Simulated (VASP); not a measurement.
Input of a VASP 6.6.1 run:

File POSCAR:

```
HfSO
1.0
    3.4033450306      0.0000000000      0.0000000000
   -1.7016725153      2.9473832544      0.0000000000
    0.0000000000      0.0000000000     29.8531385176
Hf O S
1 1 1
Direct
    0.0000000000      0.0000000000      0.3096755937
    0.3333333333      0.6666666667      0.3377109669
    0.6666666667      0.3333333333      0.2570409584
```

File INCAR.step1:

```
SYSTEM = HfSO
  PREC = Accurate
  ENCUT = 520
  EDIFF = 1E-5
  ISMEAR = 0
  SIGMA = 0.01
  LREAL = .False.
  LASPH = .True.
  NELM = 120
  ALGO = Normal
  ISIF = 2
  LWAVE = .True.
  LDIPOL = .True.
  IDIPOL = 3
  DIPOL = 0.5 0.5 0.301
  GGA = PE
  NBANDS = 18
  GGA_COMPAT = .False.
  NELMDL = -8
```

Contents of INCAR.step2:

```
SYSTEM = HfSO
  PREC = Accurate
  ENCUT = 520
  EDIFF = 1E-6
  ISMEAR = 0
  SIGMA = 0.01
  LREAL = .False.
  LASPH = .True.
  NELM = 120
  ALGO = Normal
  ISIF = 2
  LWAVE = .False.
  LCHARG = .True.
  LDIPOL = .True.
  IDIPOL = 3
  DIPOL = 0.5 0.5 0.301
  GGA = PE
  LHFCALC = .True.
  HFSCREEN = 0.2079
  PRECFOCK = Normal
  LELF = .True.
  LVHAR = .True.
  LVACPOTAV = .True.
  ISTART = 1
  NBANDS = 18
  GGA_COMPAT = .False.
```

File KPOINTS:

```
regular mesh
0
Gamma
  6 6 1
  0 0 0
```

Potentials or basis: VASP PAW PBE potentials, release 64 (Hf_pv, O, S).

The run is started by

```sh
$ cat potpaw_PBE.64/Hf_pv/POTCAR potpaw_PBE.64/O/POTCAR potpaw_PBE.64/S/POTCAR > POTCAR
$ cp INCAR.step1 INCAR
$ mpirun -np 1 vasp_std > vasp.out
$ cp INCAR.step2 INCAR
$ mpirun -np 1 vasp_std > vasp.out
```

(1) What does it give for the band gap on the k mesh?

(2) Estimate the largest force.

## Answers

(1) 2.97 eV (least direct gap 3.60 eV).

(2) 0.243 eV/Å.

Caveat: the PAW data sets were made with another functional, which shifts forces and pressure a little; spin-orbit coupling is left out, which moves the levels of the heavy elements.

Timing: the HSE06 single point behind this (3 atoms in its input) took 34 min (wall time) on one MPI rank of AMD EPYC 7571. The host was shared with other jobs.
